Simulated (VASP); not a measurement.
# InAs (F-43m) in VASP: a series of runs

The runs below take InAs through single point, with PBE-based screened hybrid with 40 % exact exchange, PBE+D4.

All numbers are computed with VASP 6.6.1; they aren't measurements. Logs are shortened: lines on timing, memory, paths and dates and some standing lists are left out, and cuts for length are marked.

## Step 1: The cell of the first run

Symmetry: F-43m, No. 216, cubic system. Conventional cell: a = 6.109 Å, b = 6.109 Å, c = 6.109 Å, α = 90.00°, β = 90.00°, γ = 90.00°. In (site symmetry -43m) has 4 As at 2.65 Å within 3.5 Å. Within 3.5 Å of As (site symmetry -43m) lie 4 In at 2.65 Å.

## Step 2: Single point, PBE-based screened hybrid with 40 % exact exchange

The input, POSCAR:

```
InAs
1.0
    0.0000000000      3.0545904655      3.0545904655
    3.0545904655      0.0000000000      3.0545904655
    3.0545904655      3.0545904655      0.0000000000
In As
1 1
Direct
    0.0000000000      0.0000000000      0.0000000000
    0.2500000000      0.2500000000      0.2500000000
```

The input, INCAR.step1:

```
PREC = Accurate
ENCUT = 400
EDIFF = 1E-5
ISMEAR = -1
SIGMA = 0.02
LREAL = False
LASPH = True
NELM = 120
ALGO = Normal
ISIF = 2
LWAVE = True
LCHARG = False
GGA = PE
NBANDS = 16
GGA_COMPAT = False
```

The input, INCAR.step2:

```
PREC = Accurate
ENCUT = 400
EDIFF = 1E-6
ISMEAR = -1
SIGMA = 0.02
LREAL = False
LASPH = True
NELM = 120
ALGO = Normal
ISIF = 2
LWAVE = False
LCHARG = False
GGA = PE
LHFCALC = True
AEXX = 0.4
HFSCREEN = 0.5
PRECFOCK = Normal
ISTART = 1
NBANDS = 16
GGA_COMPAT = False
```

The input, KPOINTS:

```
regular mesh
0
Gamma
  4 4 4
```

Potentials or basis: VASP PAW PBE potentials, release 64 (In_d, As).

The run is started by

```bash
$ cat potpaw_PBE.64/In_d/POTCAR potpaw_PBE.64/As/POTCAR > POTCAR
$ cp INCAR.step1 INCAR
$ mpirun -np 1 vasp_std > vasp.out
$ cp INCAR.step2 INCAR
$ mpirun -np 1 vasp_std > vasp.out
```

OUTCAR:

```text
PREC = Accurate
   ENCUT = 400
   EDIFF = 1E-6
   ISMEAR = -1
   LREAL = False
   LASPH = True
   NELM = 120
   ISIF = 2
   GGA = PE
   LHFCALC = True
   AEXX = 0.4
   HFSCREEN = 0.5
   PRECFOCK = Normal
   ISTART = 1

 ion  position               nearest neighbor table
   1  0.000  0.000  0.000-   2 2.65   2 2.65   2 2.65   2 2.65
   2  0.250  0.250  0.250-   1 2.65   1 2.65   1 2.65   1 2.65

  LATTYP: Found a face centered cubic cell.
 ALAT       =     6.1091809310

  Lattice vectors:

 A1 = (   0.0000000000,   3.0545904655,   3.0545904655)
 A2 = (   3.0545904655,   0.0000000000,   3.0545904655)
 A3 = (   3.0545904655,   3.0545904655,   0.0000000000)

Analysis of symmetry for initial positions (statically):
=====================================================================
 Subroutine PRICEL returns:
 Original cell was already a primitive cell.

 Routine SETGRP: Setting up the symmetry group for a
 face centered cubic supercell.

 Subroutine GETGRP returns: Found 24 space group operations
 (whereof 24 operations were pure point group operations)
 out of a pool of 48 trial point group operations.

The static configuration has the point symmetry T_d .

Analysis of symmetry for dynamics (positions and initial velocities):
=====================================================================
 Subroutine PRICEL returns:
 Original cell was already a primitive cell.

 Routine SETGRP: Setting up the symmetry group for a
 face centered cubic supercell.

 Subroutine GETGRP returns: Found 24 space group operations
 (whereof 24 operations were pure point group operations)
 out of a pool of 48 trial point group operations.

The dynamic configuration has the point symmetry T_d .

 Subroutine INISYM returns: Found 24 space group operations
 (whereof 24 operations are pure point group operations),
 and found     1 'primitive' translations

----------------------------------------------------------------------------------------

                                     Primitive cell

  volume of cell :      57.0019

  direct lattice vectors                    reciprocal lattice vectors
     0.000000000  3.054590466  3.054590466    -0.163688064  0.163688064  0.163688064
     3.054590466  0.000000000  3.054590466     0.163688064 -0.163688064  0.163688064
     3.054590466  3.054590466  0.000000000     0.163688064  0.163688064 -0.163688064

  length of vectors
     4.319843264  4.319843264  4.319843264     0.283516044  0.283516044  0.283516044

  position of ions in fractional coordinates (direct lattice)
     0.000000000  0.000000000  0.000000000
     0.250000000  0.250000000  0.250000000

  ion indices of the primitive-cell ions
   primitive index   ion index
                 1           1
                 2           2

----------------------------------------------------------------------------------------

 KPOINTS: regular mesh

Automatic generation of k-mesh.
 Grid dimensions read from file:
 generate k-points for:    4    4    4

 Generating k-lattice:

  Cartesian coordinates                     Fractional coordinates (reciprocal lattice)
    -0.040922016  0.040922016  0.040922016     0.250000000  0.000000000  0.000000000
     0.040922016 -0.040922016  0.040922016     0.000000000  0.250000000  0.000000000
     0.040922016  0.040922016 -0.040922016     0.000000000  0.000000000  0.250000000

  Length of vectors
     0.070879011  0.070879011  0.070879011

  Shift w.r.t. Gamma in fractional coordinates (k-lattice)
     0.000000000  0.000000000  0.000000000

 Subroutine IBZKPT returns following result:
 ===========================================

 Found      8 irreducible k-points:

 Following reciprocal coordinates:
            Coordinates               Weight
  0.000000  0.000000  0.000000      1.000000
  0.250000  0.000000  0.000000      8.000000
  0.500000  0.000000  0.000000      4.000000
  0.250000  0.250000  0.000000      6.000000
  0.500000  0.250000  0.000000     24.000000
 -0.250000  0.250000  0.000000     12.000000
  0.500000  0.500000  0.000000      3.000000
 -0.250000  0.500000  0.250000      6.000000
   k-points           NKPTS =      8   k-points in BZ     NKDIM =     64   number of bands    NBANDS=     16
   number of dos      NEDOS =    301   number of ions     NIONS =      2
   total plane-waves  NPLWV =  21952
   dimension x,y,z NGX =    28 NGY =   28 NGZ =   28
   dimension x,y,z NGXF=    56 NGYF=   56 NGZF=   56
   ions per type =               1   1
   NGX,Y,Z   is equivalent  to a cutoff of  10.78, 10.78, 10.78 a.u.
   NGXF,Y,Z  is equivalent  to a cutoff of  21.55, 21.55, 21.55 a.u.
 SYSTEM =  unknown system
   PREC   = accura    normal or accurate (medium, high low for compatibility)
   ISTART =      1    job   : 0-new  1-cont  2-samecut
   ICHARG =      0    charge: 1-file 2-atom 10-const
   ISPIN  =      1    spin polarized calculation?
   LNONCOLLINEAR =      F non collinear calculations
   LSORBIT =      F    spin-orbit coupling
   LASPH  =      T    aspherical Exc in radial PAW
   ENCUT  =  400.0 eV  29.40 Ry    5.42 a.u.   7.04  7.04  7.04*2*pi/ulx,y,z
   NELM   =    120;   NELMIN=  2; NELMDL=  0     # of ELM steps
   EDIFF  = 0.1E-05   stopping-criterion for ELM
   LREAL  =      F    real-space projection
   EDIFFG = 0.1E-04   stopping-criterion for IOM
   NSW    =      0    number of steps for IOM
   IBRION =     -1    ionic relax: 0-MD 1-quasi-New 2-CG
   NFREE  =      0    steps in history (QN), initial steepest desc. (CG)
   ISIF   =      2    stress and relaxation
   ISYM   =      3    0-nonsym 1-usesym 2-fastsym
   POTIM  = 0.5000    time-step for ionic-motion
   TEBEG  =    0.0;   TEEND  =   0.0 temperature during run
   PSTRESS=    0.0 pullay stress
   NELECT =      18.0000    total number of electrons
   NUPDOWN=      -1.0000    fix difference up-down
   EMIN   =  10.00;   EMAX   =-10.00  energy-range for DOS
   EFERMI =   0.00;   METHOD = LEGACY
   ISMEAR =    -1;   SIGMA  =   0.02  broadening in eV -4-tet -1-fermi 0-gaus
   EFERMI_NEDOS =   21; number of points for ismear=-14 and -15
   IALGO  =     38    algorithm
   IMIX   =      1    mixing-type and parameters
     AMIX     =   0.40;   BMIX     =  1.00
     AMIX_MAG =   1.60;   BMIX_MAG =  1.00
  volume/ion in A,a.u.               =      28.50       192.33
  Fermi-wavevector in a.u.,A,eV,Ry     =   1.114815  2.106694 16.909480  1.242812
  Thomas-Fermi vector in A             =   2.251413
   LORBIT       =      0    0 simple, 1 ext, 2 COOP (PROOUT), +10 PAW based schemes
   GGA     = PE    functional components
   LHFCALC =     T    Hartree Fock is set to
   PRECFOCK=normal    Normal, Fast or Accurate (Low or Medium for compatibility)
   ENCUT4O =  -1.0   cutoff for four orbital integrals eV
   NKREDX  =     1    reduce k-point grid by
   NKREDY  =     1    reduce k-point grid by
   NKREDZ  =     1    reduce k-point grid by
   AEXX    =    0.4000 exact exchange contribution
   HFSCREEN=    0.5000 screening length (either q_TF or 0.3 A-1)
   HFSCREENC=   0.5000 screening length for correlation (either q_TF or 0.3 A-1)
   ENCUTFOCK=  -1.0 apply spherical cutoff to Coloumb kernel
   IVDW    =     0    specifies the selected vdW correction
   LEPSILON=     F    determine dielectric tensor
   LRPA    =     F    only Hartree local field effects (RPA)
 non-spin polarized calculation
  energy-cutoff  :      400.00
  volume of cell :       57.00
 maximum number of plane-waves:      1056
  NGX = 24; NGY = 24; NGZ = 24

 number of electron      18.0000004 magnetization

 Free energy of the ion-electron system (eV)
  ---------------------------------------------------
  ext. energy  EPLUGINS =         0.00000000
  ---------------------------------------------------
  free energy    TOTEN  =        -8.86914167 eV

  energy without entropy =       -8.86912296  energy(sigma->0) =       -8.86913231

 E-fermi :   4.0463     XC(G=0):  -7.1839

 val. band max:        3.8991549316   @ k =   0.0000   0.0000   0.0000
 cond. band min:       4.1713499279   @ k =   0.0000   0.0000   0.0000
 fundamental gap:      0.2721949963
 Fermi energy:         4.0462505266

 k-point     1 :       0.0000    0.0000    0.0000
  band No.  band energies     occupation
      1     -12.6727      2.00000
      2     -12.6727      2.00000
      3     -12.6727      2.00000
      4     -12.5530      2.00000
      5     -12.5530      2.00000
      6      -8.9100      2.00000
[... 8 lines left out ...]
     15      14.1514      0.00000
     16      14.1514      0.00000

 k-point     2 :       0.2500    0.0000    0.0000
  band No.  band energies     occupation
      1     -12.7184      2.00000
      2     -12.6564      2.00000
      3     -12.6564      2.00000
      4     -12.5518      2.00000
      5     -12.5518      2.00000
      6      -8.2926      2.00000
[... 8 lines left out ...]
     15      13.0205      0.00000
     16      13.0205      0.00000

 k-point     3 :       0.5000    0.0000    0.0000
  band No.  band energies     occupation
      1     -12.7615      2.00000
      2     -12.6442      2.00000
      3     -12.6442      2.00000
      4     -12.5466      2.00000
      5     -12.5466      2.00000
      6      -7.4226      2.00000
[... 8 lines left out ...]
     15      15.3610      0.00000
     16      15.3610      0.00000

 k-point     4 :       0.2500    0.2500    0.0000
  band No.  band energies     occupation
      1     -12.7489      2.00000
      2     -12.6381      2.00000
      3     -12.6381      2.00000
      4     -12.5665      2.00000
      5     -12.5431      2.00000
      6      -8.0839      2.00000
[... 8 lines left out ...]
     15      14.8545      0.00000
     16      15.6310      0.00000

 k-point     5 :       0.5000    0.2500    0.0000
  band No.  band energies     occupation
      1     -12.7831      2.00000
      2     -12.6281      2.00000
      3     -12.6218      2.00000
      4     -12.5651      2.00000
      5     -12.5415      2.00000
      6      -7.1806      2.00000
[... 8 lines left out ...]
     15      15.6079      0.00000
     16      16.0997      0.00000

 k-point     6 :      -0.2500    0.2500    0.0000
  band No.  band energies     occupation
      1     -12.7611      2.00000
      2     -12.6382      2.00000
      3     -12.6367      2.00000
      4     -12.5539      2.00000
      5     -12.5506      2.00000
      6      -7.4978      2.00000
[... 8 lines left out ...]
     15      14.3572      0.00000
     16      16.1848      0.00000

 k-point     7 :       0.5000    0.5000    0.0000
  band No.  band energies     occupation
      1     -12.8147      2.00000
      2     -12.6024      2.00000
      3     -12.6024      2.00000
      4     -12.5825      2.00000
      5     -12.5332      2.00000
      6      -6.8608      2.00000
[... 8 lines left out ...]
     15      16.1086      0.00000
     16      16.7567      0.00000

 k-point     8 :      -0.2500    0.5000    0.2500
  band No.  band energies     occupation
      1     -12.7935      2.00000
      2     -12.6287      2.00000
      3     -12.6064      2.00000
      4     -12.5659      2.00000
      5     -12.5449      2.00000
      6      -6.8185      2.00000
[... 8 lines left out ...]
     15      16.2772      0.00000
     16      16.3247      0.00000

------------------------ aborting loop because EDIFF is reached ----------------------------------------

  FORCE on cell =-STRESS in cart. coord.  units (eV):
  Direction    XX          YY          ZZ          XY          YZ          ZX
  --------------------------------------------------------------------------------------
  -------------------------------------------------------------------------------------
  Total        0.0134671      0.0134671      0.0134671      0.0000000     -0.0000000      0.0000000
  in kB        0.3785249      0.3785249      0.3785249      0.0000000     -0.0000000      0.0000000
  external PRESSURE =       0.3785249 kB  Pullay stress =       0.0000000 kB

 VOLUME and BASIS-vectors are now :
 -----------------------------------------------------------------------------
  energy-cutoff  :      400.00
  volume of cell :       57.00
      direct lattice vectors                 reciprocal lattice vectors
     0.000000000  3.054590466  3.054590466    -0.163688064  0.163688064  0.163688064
     3.054590466  0.000000000  3.054590466     0.163688064 -0.163688064  0.163688064
     3.054590466  3.054590466  0.000000000     0.163688064  0.163688064 -0.163688064

 POSITION                                       TOTAL-FORCE (eV/Angst)
 -----------------------------------------------------------------------------------
      0.00000      0.00000      0.00000         0.000000     -0.000000      0.000000
      1.52730      1.52730      1.52730        -0.000000      0.000000     -0.000000
 -----------------------------------------------------------------------------------
    total drift:                                0.000040      0.000041      0.000031

  FREE ENERGIE OF THE ION-ELECTRON SYSTEM (eV)
  ---------------------------------------------------
  free  energy   TOTEN  =        -8.8691416671 eV

  energy  without entropy=       -8.8691229611  energy(sigma->0) =       -8.86913231
```

It took 7.8 min on 1 thread of Intel Xeon 8481C, shared host; peak memory 0.26 GiB.

Results:

| Item | Value |
| --- | --- |
| Free energy | -8.8691 eV |
| Pressure | 0.0 GPa |
| Band gap on the k mesh | 0.27 eV |

Caveat: the k points lie up to 0.45 Å⁻¹ apart; the PAW data sets were made with another functional, which shifts forces and pressure a little; spin-orbit coupling is left out, which moves the levels of the heavy elements.

## Step 3: Single point, PBE+D4

The input, INCAR:

```
SYSTEM = InAs
ALGO     = Normal         ! electronic algorithm
EDIFF    = 1E-6           ! SCF threshold, eV
ENCUT    = 500            ! plane-wave cutoff, eV
GGA      = PE             ! functional
GGA_COMPAT= .False.      
ISIF     = 2              ! what is computed and relaxed
ISMEAR   = -1             ! smearing method
IVDW     = 13             ! dispersion correction
LASPH    = .True.         ! aspherical terms in the spheres
LCHARG   = .False.        ! write CHGCAR
LREAL    = .False.        ! projectors in reciprocal space
LWAVE    = .False.        ! write WAVECAR
NBANDS   = 16             ! bands
NELM     = 120            ! most SCF steps
PREC     = Accurate       ! precision mode
SIGMA    = 0.02           ! smearing width, eV
```

The input, KPOINTS:

```
k-points
0
Gamma
  6 6 6
  0 0 0
```

POSCAR is that of step 2.

Potentials or basis: VASP PAW PBE potentials, release 64 (In_d, As).

The run is started by

```bash
$ cat potpaw_PBE.64/In_d/POTCAR potpaw_PBE.64/As/POTCAR > POTCAR
$ mpirun -np 1 vasp_std > vasp.out
```

Wall time 13 s (1 thread of Intel Xeon 8481C, shared host); peak memory 0.18 GiB.

It converged, with:

| Quantity | Value |
| --- | --- |
| Free energy | -8.3580 eV |
| Pressure | 0.1 GPa |
| Band gap on the k mesh | zero (filled and empty bands touch) |
| Dispersion energy per atom | -0.335 eV |

Levels at points of the mesh, in eV from the Fermi level:
```csv
k point,band 6,band 7,band 8,band 9,band 10,band 11,band 12,band 13
"(0.00, 0.00, 0.00)",-11.68,-0.37,-0.01,-0.01,-0.01,3.87,3.87,3.87
"(0.50, 0.00, 0.00)",-10.30,-5.63,-0.96,-0.96,0.87,4.64,4.64,6.80
"(0.50, 0.50, 0.00)",-9.79,-5.72,-2.24,-2.24,1.58,2.04,8.98,9.04
```

Caveat: semilocal functionals underestimate gaps, and a narrow one can read as zero; spin-orbit coupling is left out, which moves the levels of the heavy elements.

The gap in the log of VASP goes by the Fermi energy; the results here count the filled bands.